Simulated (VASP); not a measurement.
Runs of VASP 6.6.1 on ThAs2. The structure is that of space group Fm-3m (No. 225), or close to it. The cells are those of the table. 

| cell | k mesh | gap on the mesh (eV) | pressure (GPa) |
| --- | --- | --- | --- |
| a = 4.933 Å, angles 60.0°, 3 atoms | 4 × 4 × 4 | none | (a) |
| a = 5.466 Å, angles 60.0°, 3 atoms | 4 × 4 × 4 | none | -13.8 |
| a = 4.849 Å, angles 60.0°, 3 atoms | 4 × 4 × 4 | none | -1.9 |
| a = 5.104 Å, angles 60.0°, 3 atoms | 4 × 4 × 4 | none | -9.9 |
| a = 4.805 Å, angles 60.0°, 3 atoms | 8 × 8 × 8 | none | (b) |

Alike in all rows: task single point; level LDA; potentials or basis VASP PAW LDA potentials, release 64 (Th, As); no spin polarisation; cutoff (eV) 500; smearing gaussian 0.05 eV.

Question: Fill in the values left out.

Answer: (a) -5.2; (b) 0.4.

Caveats: some runs use coarse meshes; spin-orbit coupling is left out, which moves the levels of the heavy elements; the cell stands under tension (at least some runs).

A k mesh can miss the band edges, and the runs leave out spin-orbit coupling on As, Th.

A gap of «none» marks levels without a gap at the run's occupations.

Timing: 5 timed runs behind this (LDA single point; inputs of 3 atoms) took 10 to 30 s of wall time each (median 13 s), on one MPI rank of Intel Xeon Platinum 8488C (Sapphire Rapids). Launch command: `mpirun -np 1 vasp_std > vasp.out`. The hosts were shared, so the times are rough.
